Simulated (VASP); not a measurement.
# CdSe (Cmc2_1) in VASP: further runs

CdSe is run at these levels: LDA; tasks: single point.

Program: VASP 6.6.1. These are calculated values, not measurements. Logs are shortened: lines on timing, memory, paths and dates and some standing lists are left out, and cuts for length are marked.

### 1 The cell of the first run

The typed cell holds 8 atoms: a = 4.252 Å, b = 6.929 Å, c = 7.360 Å, α = 90.00°, β = 90.00°, γ = 90.00°.

### 2 Single point, LDA

File INCAR:

```
ALGO     = Normal         # electronic algorithm
EDIFF    = 1E-6           # SCF threshold, eV
ENCUT    = 500            # plane-wave cutoff, eV
GGA_COMPAT= F            
ISIF     = 2              # what is computed and relaxed
ISMEAR   = 0              # smearing method
LASPH    = T              # aspherical terms in the spheres
LCHARG   = F              # write CHGCAR
LREAL    = F              # projectors in reciprocal space
LWAVE    = F              # write WAVECAR
NBANDS   = 46             # bands
NELM     = 120            # most SCF steps
PREC     = Accurate       # precision mode
SIGMA    = 0.02           # smearing width, eV
```

File KPOINTS:

```
k-points
0
Gamma
  8 6 6
```

File POSCAR:

```
CdSe
1.0
    4.2523470248      0.0000000000      0.0000000000
    0.0000000000      6.9293693649      0.0000000000
    0.0000000000      0.0000000000      7.3597896888
Cd Se
4 4
Direct
    0.5000000000     -0.0004892716      0.0000031729
    1.0000000000      0.4995107284      0.1666634938
    1.0000000000     -0.0004892716      0.5000031729
    0.5000000000      0.4995107284      0.6666634938
    0.5000000000      0.6234892716      0.0001063966
    1.0000000000      0.1234892716      0.1665602701
    1.0000000000      0.6234892716      0.5001063966
    0.5000000000      0.1234892716      0.6665602701
```

Potentials or basis: VASP PAW LDA potentials, release 64 (Cd, Se).

Run with:

```console
$ cat potpaw_LDA.64/Cd/POTCAR potpaw_LDA.64/Se/POTCAR > POTCAR
$ mpirun -np 1 vasp_std > vasp.out
```

OUTCAR:

```text
EDIFF = 1E-6
   ENCUT = 500
   ISIF = 2
   ISMEAR = 0
   LASPH = T
   LREAL = F
   NELM = 120
   PREC = Accurate

 ion  position               nearest neighbor table
   1  0.500  1.000  0.000-   8 2.60   6 2.60   6 2.60   5 2.61
   2  0.000  0.500  0.167-   7 2.60   5 2.60   5 2.60   6 2.61
   3  0.000  1.000  0.500-   6 2.60   8 2.60   8 2.60   7 2.61
   4  0.500  0.500  0.667-   5 2.60   7 2.60   7 2.60   8 2.61
   5  0.500  0.623  0.000-   4 2.60   2 2.60   2 2.60   1 2.61
   6  0.000  0.123  0.167-   3 2.60   1 2.60   1 2.60   2 2.61
   7  0.000  0.623  0.500-   2 2.60   4 2.60   4 2.60   3 2.61
   8  0.500  0.123  0.667-   1 2.60   3 2.60   3 2.60   4 2.61

  LATTYP: Found a simple orthorhombic cell.
 ALAT       =     4.2523470248
 B/A-ratio  =     1.6295399516
 C/A-ratio  =     1.7307594244

  Lattice vectors:

 A1 = (   4.2523470248,   0.0000000000,   0.0000000000)
 A2 = (   0.0000000000,   6.9293693649,   0.0000000000)
 A3 = (   0.0000000000,   0.0000000000,   7.3597896888)

Analysis of symmetry for initial positions (statically):
=====================================================================
 Subroutine PRICEL returns following result:

  LATTYP: Found a base centered orthorhombic cell.
 ALAT       =     4.2523470248
 B/A-ratio  =     1.7307594244
 C/A-ratio  =     1.6295399516

  Lattice vectors:

 A1 = (   2.1261735124,   0.0000000000,   3.6798948444)
 A2 = (   2.1261735124,   0.0000000000,  -3.6798948444)
 A3 = (   0.0000000000,   6.9293693649,   0.0000000000)

   2 primitive cells build up your supercell.

 Routine SETGRP: Setting up the symmetry group for a
 simple orthorhombic supercell.

 Subroutine GETGRP returns: Found  4 space group operations
 (whereof  2 operations were pure point group operations)
 out of a pool of  8 trial point group operations.

The static configuration has the point symmetry C_1h.
 The point group associated with its full space group is C_2v.

Analysis of symmetry for dynamics (positions and initial velocities):
=====================================================================
 Subroutine PRICEL returns following result:

  LATTYP: Found a base centered orthorhombic cell.
 ALAT       =     4.2523470248
 B/A-ratio  =     1.7307594244
 C/A-ratio  =     1.6295399516

  Lattice vectors:

 A1 = (   2.1261735124,   0.0000000000,   3.6798948444)
 A2 = (   2.1261735124,   0.0000000000,  -3.6798948444)
 A3 = (   0.0000000000,   6.9293693649,   0.0000000000)

[... 118 lines left out ...]
   IBRION =     -1    ionic relax: 0-MD 1-quasi-New 2-CG
   NFREE  =      0    steps in history (QN), initial steepest desc. (CG)
   ISIF   =      2    stress and relaxation
   ISYM   =      2    0-nonsym 1-usesym 2-fastsym
   POTIM  = 0.5000    time-step for ionic-motion
   TEBEG  =    0.0;   TEEND  =   0.0 temperature during run
   PSTRESS=    0.0 pullay stress
   NELECT =      72.0000    total number of electrons
   NUPDOWN=      -1.0000    fix difference up-down
   EMIN   =  10.00;   EMAX   =-10.00  energy-range for DOS
   EFERMI =   0.00;   METHOD = LEGACY
   ISMEAR =     0;   SIGMA  =   0.02  broadening in eV -4-tet -1-fermi 0-gaus
   EFERMI_NEDOS =   21; number of points for ismear=-14 and -15
   IALGO  =     38    algorithm
   IMIX   =      4    mixing-type and parameters
     AMIX     =   0.40;   BMIX     =  1.00
     AMIX_MAG =   1.60;   BMIX_MAG =  1.00
  volume/ion in A,a.u.               =      27.11       182.93
  Fermi-wavevector in a.u.,A,eV,Ry     =   1.133591  2.142176 17.483875  1.285029
  Thomas-Fermi vector in A             =   2.270294
   LORBIT       =      0    0 simple, 1 ext, 2 COOP (PROOUT), +10 PAW based schemes
   GGA     = CA    functional components
   LHFCALC =     F    Hartree Fock is set to
   AEXX    =    0.0000 exact exchange contribution
   IVDW    =     0    specifies the selected vdW correction
   LEPSILON=     F    determine dielectric tensor
   LRPA    =     F    only Hartree local field effects (RPA)
 non-spin polarized calculation
 Gauss-broadening in eV      SIGMA  =   0.02
  energy-cutoff  :      500.00
  volume of cell :      216.86
 maximum number of plane-waves:      5538
 NGX is ok and might be reduce to    32

 number of electron      71.9999979 magnetization

 Free energy of the ion-electron system (eV)
  ---------------------------------------------------
  ext. energy  EPLUGINS =         0.00000000
  ---------------------------------------------------
  free energy    TOTEN  =       -27.03714148 eV

  energy without entropy =      -27.03714148  energy(sigma->0) =      -27.03714148

 E-fermi :   1.2218     XC(G=0):  -9.4488

 val. band max:        1.1250995498   @ k =   0.0000   0.0000   0.0000
 cond. band min:       1.6251339277   @ k =   0.0000   0.0000   0.0000
 fundamental gap:      0.5000343780
 Fermi energy:         1.2218312785

 k-point     1 :       0.0000    0.0000    0.0000
  band No.  band energies     occupation
      1     -11.7447      2.00000
      2     -11.3329      2.00000
      3     -11.3248      2.00000
      4     -11.1992      2.00000
      5      -6.9553      2.00000
      6      -6.9486      2.00000
[... 1165 lines left out ...]
     45       7.3093      0.00000
     46       7.6581      0.00000

 [... further k-points ...]

------------------------ aborting loop because EDIFF is reached ----------------------------------------

  FORCE on cell =-STRESS in cart. coord.  units (eV):
  Direction    XX          YY          ZZ          XY          YZ          ZX
  --------------------------------------------------------------------------------------
  -------------------------------------------------------------------------------------
  Total        0.6250727      0.7606157      0.6541798      0.0000000      0.0000000      0.0000000
  in kB        4.6179935      5.6193756      4.8330343      0.0000000      0.0000000      0.0000000
  external PRESSURE =       5.0234678 kB  Pullay stress =       0.0000000 kB

 VOLUME and BASIS-vectors are now :
 -----------------------------------------------------------------------------
  energy-cutoff  :      500.00
  volume of cell :      216.86
      direct lattice vectors                 reciprocal lattice vectors
     4.252347025  0.000000000  0.000000000     0.235164250  0.000000000  0.000000000
     0.000000000  6.929369365  0.000000000     0.000000000  0.144313277  0.000000000
     0.000000000  0.000000000  7.359789689     0.000000000  0.000000000  0.135873448

 POSITION                                       TOTAL-FORCE (eV/Angst)
 -----------------------------------------------------------------------------------
      2.12617      6.92598      0.00002         0.000000     -0.005841      0.000077
      0.00000      3.46129      1.22661         0.000000     -0.005841     -0.000077
      0.00000      6.92598      3.67992         0.000000     -0.005841      0.000077
      2.12617      3.46129      4.90650         0.000000     -0.005841     -0.000077
      2.12617      4.32039      0.00078        -0.000000      0.005841      0.000283
      0.00000      0.85570      1.22585        -0.000000      0.005841     -0.000283
      0.00000      4.32039      3.68068        -0.000000      0.005841      0.000283
      2.12617      0.85570      4.90574        -0.000000      0.005841     -0.000283
 -----------------------------------------------------------------------------------
    total drift:                                0.000000     -0.001242     -0.000010

  FREE ENERGIE OF THE ION-ELECTRON SYSTEM (eV)
  ---------------------------------------------------
  free  energy   TOTEN  =       -27.0371414772 eV

  energy  without entropy=      -27.0371414772  energy(sigma->0) =      -27.03714148
```

stdout:

```text
POSCAR found type information on POSCAR CdSe
 POSCAR found :  2 types and       8 ions
 scaLAPACK will be used
 LDA part: xc-table for (Slater(with rela. corr.)+CA(PZ))
 , standard interpolation
 POSCAR, INCAR and KPOINTS ok, starting setup
 FFT: planning ... GRIDC
 FFT: planning ... GRID_SOFT
 FFT: planning ... GRID
 WAVECAR not read
 entering main loop
```

It took 20 min on 1 thread of Intel Xeon 8259CL, shared host; peak memory 0.64 GiB.

Results:

```
Free energy            : -27.0371 eV
Pressure               : 0.5 GPa
Largest force          : 0.006 eV/Å
Band gap on the k mesh : 0.50 eV
```

Forces in eV/Å, atoms in the order of the input:
```
Cd   0.000 -0.006  0.000
Cd   0.000 -0.006  0.000
Cd   0.000 -0.006  0.000
Cd   0.000 -0.006  0.000
Se   0.000  0.006  0.000
Se   0.000  0.006  0.000
Se   0.000  0.006  0.000
Se   0.000  0.006  0.000
```

Levels at points of the mesh, in eV from the valence-band top:
```
           k point  band 33  band 34  band 35  band 36  band 37  band 38  band 39  band 40
(0.00, 0.00, 0.00)    -0.83    -0.06     0.00     0.00     0.50     2.03     3.11     3.13
(0.50, 0.00, 0.00)    -1.47    -1.47    -1.38    -1.38     4.05     4.05     4.32     4.32
(0.00, 0.50, 0.00)    -0.44    -0.44    -0.44    -0.44     2.25     2.25     2.75     2.75
(0.50, 0.50, 0.00)    -1.31    -1.31    -1.31    -1.31     3.61     3.61     3.61     3.61
(0.00, 0.00, 0.50)    -0.57    -0.57    -0.43    -0.43     2.51     2.51     3.34     3.34
(0.50, 0.00, 0.50)    -1.48    -1.48    -0.83    -0.83     3.12     3.12     3.14     3.14
(0.00, 0.50, 0.50)    -1.00    -1.00    -1.00    -1.00     3.25     3.25     3.25     3.25
(0.50, 0.50, 0.50)    -1.47    -1.47    -1.47    -1.47     2.75     2.75     2.75     2.75
```

Caveat: semilocal functionals underestimate gaps, and a narrow one can read as zero.

(Part 1 of 2 ends here.)
